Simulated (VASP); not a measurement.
# Cu2BO3 (P-3m1) in VASP: notebook, part 2 of 2

VASP 6.6.1. Earlier steps stand in the parts before.

## 3. Relaxation of cell and atoms, PBE, collinear spin

This run uses another cell than the first one, of 8.25 Å³/atom.

Input file INCAR:

```
PREC = Accurate
ENCUT = 600
EDIFF = 1E-6
ISMEAR = 0
SIGMA = 0.1
LREAL = F
LASPH = T
NELM = 150
ALGO = Normal
ISIF = 3
LWAVE = F
LCHARG = F
ISPIN = 2
MAGMOM = -1 -1 0 0 0 0
LORBIT = 11
LMAXMIX = 4
GGA = PE
IBRION = 2
NSW = 90
EDIFFG = -0.04
```

Input file KPOINTS:

```
regular mesh
0
Gamma
  6 6 4
```

Input file POSCAR:

```
Cu2BO3
1.0
    3.6007983500      0.0000000000      0.0000000000
   -1.8003991700      3.1183828400      0.0000000000
    0.0000000000      0.0000000000      4.4100593100
Cu B O
2 1 3
Direct
    0.6666666700      0.3333333300      0.3333333300
    0.3333333300      0.6666666700      0.6666666700
    0.0000000000      0.0000000000      0.0000000000
    0.6666666700      0.3333333300      0.8333333300
    0.3333333300      0.6666666700      0.1666666700
    0.0000000000      0.0000000000      0.5000000000
```

Potentials or basis: VASP PAW PBE potentials, release 64 (Cu, B, O).

Command:

```
cat potpaw_PBE.64/Cu/POTCAR potpaw_PBE.64/B/POTCAR potpaw_PBE.64/O/POTCAR > POTCAR
mpirun -np 1 vasp_std > vasp.out
```

OUTCAR:

```text
PREC = Accurate
   ENCUT = 600
   EDIFF = 1E-6
   ISMEAR = 0
   LREAL = F
   LASPH = T
   NELM = 150
   ISIF = 3
   ISPIN = 2
   LORBIT = 11
   GGA = PE
   IBRION = 2
   NSW = 90
   EDIFFG = -0.04

 ion  position               nearest neighbor table
   1  0.667  0.333  0.333-   5 2.21   5 2.21   6 2.21   4 2.21   4 2.21   6 2.21   6 2.21   5 2.21
                             2 2.55   2 2.55   2 2.55
   2  0.333  0.667  0.667-   4 2.21   4 2.21   6 2.21   5 2.21   5 2.21   6 2.21   6 2.21   4 2.21
                             1 2.55   1 2.55   1 2.55
   3  0.000  0.000  0.000-
   4  0.667  0.333  0.833-   2 2.21   2 2.21   1 2.21   1 2.21   2 2.21
   5  0.333  0.667  0.167-   1 2.21   1 2.21   2 2.21   2 2.21   1 2.21
   6  0.000  0.000  0.500-   1 2.21   2 2.21   2 2.21   1 2.21   1 2.21   2 2.21

  LATTYP: Found a hexagonal cell.
 ALAT       =     3.6007983500
 C/A-ratio  =     1.2247448708

  Lattice vectors:

 A1 = (   3.6007983500,   0.0000000000,   0.0000000000)
 A2 = (  -1.8003991700,   3.1183828400,   0.0000000000)
 A3 = (   0.0000000000,   0.0000000000,   4.4100593100)

Analysis of symmetry for initial positions (statically):
=====================================================================
 Subroutine PRICEL returns:
 Original cell was already a primitive cell.

 Routine SETGRP: Setting up the symmetry group for a
 hexagonal supercell.

 Subroutine GETGRP returns: Found 12 space group operations
 (whereof 12 operations were pure point group operations)
 out of a pool of 24 trial point group operations.

The static configuration has the point symmetry D_3d.

Analysis of symmetry for dynamics (positions and initial velocities):
=====================================================================
 Subroutine PRICEL returns:
 Original cell was already a primitive cell.

 Routine SETGRP: Setting up the symmetry group for a
 hexagonal supercell.

 Subroutine GETGRP returns: Found 12 space group operations
 (whereof 12 operations were pure point group operations)
 out of a pool of 24 trial point group operations.

The dynamic configuration has the point symmetry D_3d.

[... 174 lines left out ...]
  Direction    XX          YY          ZZ          XY          YZ          ZX
  --------------------------------------------------------------------------------------
  -------------------------------------------------------------------------------------
  Total        1.6534634      1.6534634      1.5844932      0.0000000      0.0000000      0.0000000
  in kB       53.4973783     53.4973781     51.2658662      0.0000001      0.0000000      0.0000000
  external PRESSURE =      52.7535409 kB  Pullay stress =       0.0000000 kB
[... 101 lines left out ...]
  FREE ENERGIE OF THE ION-ELECTRON SYSTEM (eV)
  ---------------------------------------------------
  free  energy   TOTEN  =       -26.0822359144 eV

  energy  without entropy=      -26.0623471069  energy(sigma->0) =      -26.07229151

[... ionic steps 4 to 33 ...]

--------------------------------------- Ionic step       34  -------------------------------------------

 number of electron      42.9999901 magnetization       0.0012588

------------------------ aborting loop because EDIFF is reached ----------------------------------------
[... 75 lines left out ...]
--------------------------------------- Ionic step       36  -------------------------------------------

 number of electron      42.9999940 magnetization      -0.0031249

 Free energy of the ion-electron system (eV)
  ---------------------------------------------------
  ext. energy  EPLUGINS =         0.00000000
  ---------------------------------------------------
  free energy    TOTEN  =       -29.66747814 eV

  energy without entropy =      -29.63799761  energy(sigma->0) =      -29.65273787

 E-fermi :   8.4765     XC(G=0): -12.9101

 val. band max:        8.4674995456   @ k =   0.5000   0.0000   0.5000
 cond. band min:       8.4891945806   @ k =   0.3333   0.0000   0.5000
 fundamental gap:      0.0216950350
 Fermi energy:         8.4764713873

 spin component 1

 k-point     1 :       0.0000    0.0000    0.0000
  band No.  band energies     occupation
      1     -14.9499      1.00000
      2     -12.0566      1.00000
      3     -11.8391      1.00000
      4       0.0804      1.00000
      5       0.4282      1.00000
      6       2.8648      1.00000
[... 685 lines left out ...]
     25      15.2103      0.00000
     26      15.2103      0.00000
 Fermi energy:         8.4764713873

 spin component 2

 k-point     1 :       0.0000    0.0000    0.0000
  band No.  band energies     occupation
      1     -14.9500      1.00000
      2     -12.0579      1.00000
      3     -11.8392      1.00000
      4       0.0802      1.00000
      5       0.4282      1.00000
      6       2.8638      1.00000
[... 718 lines left out ...]
  FREE ENERGIE OF THE ION-ELECTRON SYSTEM (eV)
  ---------------------------------------------------
  free  energy   TOTEN  =       -29.6674781352 eV

  energy  without entropy=      -29.6379976075  energy(sigma->0) =      -29.65273787

 reached required accuracy - stopping structural energy minimisation

 total charge

# of ion       s       p       d       tot
------------------------------------------
    1        0.317   0.353   9.317   9.988
    2        0.317   0.353   9.317   9.988
    3        0.543   0.824   0.000   1.367
    4        1.608   3.442   0.000   5.050
    5        1.608   3.442   0.000   5.050
    6        1.604   3.466   0.000   5.070
--------------------------------------------------
tot          5.999  11.879  18.635  36.513

 magnetization (x)

# of ion       s       p       d       tot
------------------------------------------
    1        0.000  -0.000  -0.002  -0.002
    2        0.000  -0.000  -0.002  -0.002
    3        0.000  -0.000   0.000  -0.000
    4       -0.000  -0.000   0.000  -0.000
    5       -0.000  -0.000   0.000  -0.000
    6       -0.000  -0.002   0.000  -0.002
--------------------------------------------------
tot          0.000  -0.002  -0.004  -0.006
```

Wall time 20 min (1 thread of Intel Xeon 6975P-C (Granite Rapids), shared host); peak memory 0.25 GiB.

What came out:

```yaml
Free_energy: -29.6675 eV
Relaxed_volume: 7.88 Å³/atom
Relaxed_cell: a = 2.815 Å, b = 2.815 Å, c = 6.890 Å, α = 90.00°, β = 90.00°, γ = 120.00°
Space_group_after_relaxing_to_0.1_Å: P-3m1 (No. 164)
Energy_gained_by_relaxing: 621.6 meV/atom
Ionic_steps: 36
Pressure_after_relaxing: 0.2 GPa
Largest_force_after_relaxing: 0.010 eV/Å
Net_moment: 0.00 μB per cell
Valence_electrons_inside_the_program's_atomic_spheres: Cu 9.99; B 1.37; O 5.05, 5.07 (each value once)
```

Forces on the atoms (eV/Å):
```
Cu   0.000  0.000  0.006
Cu   0.000  0.000 -0.006
B    0.000  0.000  0.000
O    0.000  0.000  0.010
O    0.000  0.000 -0.010
O    0.000  0.000  0.000
```

Stress tensor (GPa, compression positive):
```
0.21 0.00 0.00
0.00 0.21 0.00
0.00 0.00 0.08
```

The path:
| step | energy change (eV) | largest force (eV/Å) | pressure (GPa) | volume (Å³) |
| --- | --- | --- | --- | --- |
| 1 | 0.0000 | 1.1708 | 5.28 | 49.52 |
| 2 | -0.1367 | 0.5790 | -2.62 | 51.49 |
| 3 | -0.1441 | 0.4294 | -4.46 | 52.10 |
| 4 | -0.1904 | 0.1131 | -0.05 | 50.86 |
| 5 | -0.1909 | 0.1532 | 0.65 | 50.71 |
| 6 | -0.2212 | 0.1168 | 1.13 | 50.58 |
| 7 | -0.3629 | 0.3267 | 3.14 | 50.11 |
| 8 | -0.7580 | 1.4197 | 9.84 | 48.87 |
| 9 | -0.5098 | 5.5114 | 38.96 | 45.30 |
| 10 | -0.9083 | 3.0768 | 19.84 | 47.38 |
| 11 | -0.8346 | 4.0495 | 27.39 | 46.50 |
| 12 | -0.8730 | 3.7393 | 25.00 | 46.77 |
| 13 | -0.8739 | 3.7495 | 24.96 | 46.77 |
| 14 | -0.8767 | 3.7785 | 25.01 | 46.76 |
| 15 | -0.8816 | 3.8376 | 25.38 | 46.75 |
| 16 | -0.8895 | 3.9591 | 25.73 | 46.73 |
| 17 | -0.8974 | 4.2132 | 26.72 | 46.68 |
| 18 | -0.8774 | 4.7640 | 28.85 | 46.56 |
| 19 | -0.8944 | 4.3759 | 27.34 | 46.65 |
| 20 | -0.9083 | 4.3766 | 27.16 | 46.68 |
| 21 | -0.9497 | 4.3788 | 26.50 | 46.77 |
| 22 | -1.0310 | 4.3828 | 25.30 | 46.95 |
| 23 | -1.1884 | 4.3875 | 23.06 | 47.31 |
| 24 | -1.4812 | 4.3906 | 18.50 | 48.02 |
| 25 | -1.9762 | 4.3479 | 9.93 | 49.38 |
| 26 | -2.5396 | 4.0734 | -7.31 | 51.86 |
| 27 | -2.5722 | 3.9587 | -12.52 | 52.53 |
| 28 | -2.8584 | 3.3962 | -13.60 | 52.09 |
| 29 | -3.4544 | 1.3858 | -15.80 | 50.73 |
| 30 | -2.9237 | 3.0083 | -13.67 | 47.86 |
| 31 | -3.5650 | 0.0600 | -16.47 | 49.97 |
| 32 | -3.7135 | 0.1932 | -4.49 | 47.97 |
| 33 | -3.7248 | 0.2419 | 0.07 | 47.29 |
| 34 | -3.7248 | 0.2454 | 0.33 | 47.23 |
| 35 | -3.7269 | 0.1792 | 0.32 | 47.25 |
| 36 | -3.7294 | 0.0103 | 0.17 | 47.30 |

Final structure:
```
Cu B O
1.0
     2.81544    0.00000    0.00000
    -1.40772    2.43824    0.00000
     0.00000    0.00000    6.89040
Cu B O
2 1 3
Cartesian
  1.4077 0.8127 2.2860
  0.0000 1.6255 4.6044
  0.0000 0.0000 0.0000
  1.4077 0.8127 6.0792
  0.0000 1.6255 0.8112
  0.0000 0.0000 3.4452
```

Caveat: a cell axis changed by over 15 % at a fixed basis, so the end point is rough; semilocal functionals often make such compounds metallic where correlation or magnetic order opens a gap, which also shifts bond lengths. With open d or f shells a metallic result of PBE can be an artefact of self-interaction; +U or a hybrid may open a gap.
